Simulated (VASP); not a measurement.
Wanted: the native input for a VASP 6.6.1 run.

| Property | Result |
| --- | --- |
| Task | single point |
| Functional | PBE |
| Potentials or basis | VASP PAW PBE potentials, release 64 (Cd, Te) |
| Cutoff | 400 eV |
| k mesh | 9 × 9 × 1 |
| Occupations | fermi-dirac, width 0.05 eV |
| Spin | no spin polarisation |
| Dipole correction | yes |
| Further INCAR settings | ALGO = Normal; EDIFF = 1e-06; NBANDS = 16; NELMDL = -8 |

The structure of CdTe lies in POSCAR:

```
CdTe
1.0
    4.7654927252      0.0000000000      0.0000000000
   -2.3827463626      4.1270377616      0.0000000000
    0.0000000000      0.0000000000     16.0000000000
Cd Te
1 1
Direct
    0.3333333333      0.6666666667      0.5000000000
    0.6666666667      0.3333333333      0.5000000000
```

One way to write it, as run:

INCAR

```
ALGO     = Normal         # electronic algorithm
DIPOL    = 0.5 0.5 0.500
EDIFF    = 1E-6           # SCF threshold, eV
ENCUT    = 400            # plane-wave cutoff, eV
GGA      = PE             # functional
GGA_COMPAT= False        
IDIPOL   = 3            
ISIF     = 2              # what is computed and relaxed
ISMEAR   = -1             # smearing method
LASPH    = True           # aspherical terms in the spheres
LCHARG   = False          # write CHGCAR
LDIPOL   = True         
LREAL    = False          # projectors in reciprocal space
LWAVE    = False          # write WAVECAR
NBANDS   = 16             # bands
NELM     = 120            # most SCF steps
NELMDL   = -8           
PREC     = Accurate       # precision mode
SIGMA    = 0.05           # smearing width, eV
```

KPOINTS

```
k-points
0
Gamma
  9 9 1
```

Potentials or basis: VASP PAW PBE potentials, release 64 (Cd, Te).

Run with:

```sh
$ cat potpaw_PBE.64/Cd/POTCAR potpaw_PBE.64/Te/POTCAR > POTCAR
$ mpirun -np 1 vasp_std > vasp.out
```

Results of the run:

```yaml
Band_gap_on_the_k_mesh: 0.79 eV (least direct gap 0.95 eV)
```

Caveat: semilocal functionals underestimate gaps, and a narrow one can read as zero; spin-orbit coupling is left out, which moves the levels of the heavy elements.

Run time: 54 s on 1 thread of Intel Xeon 8481C (shared host), peak memory 0.33 GiB.
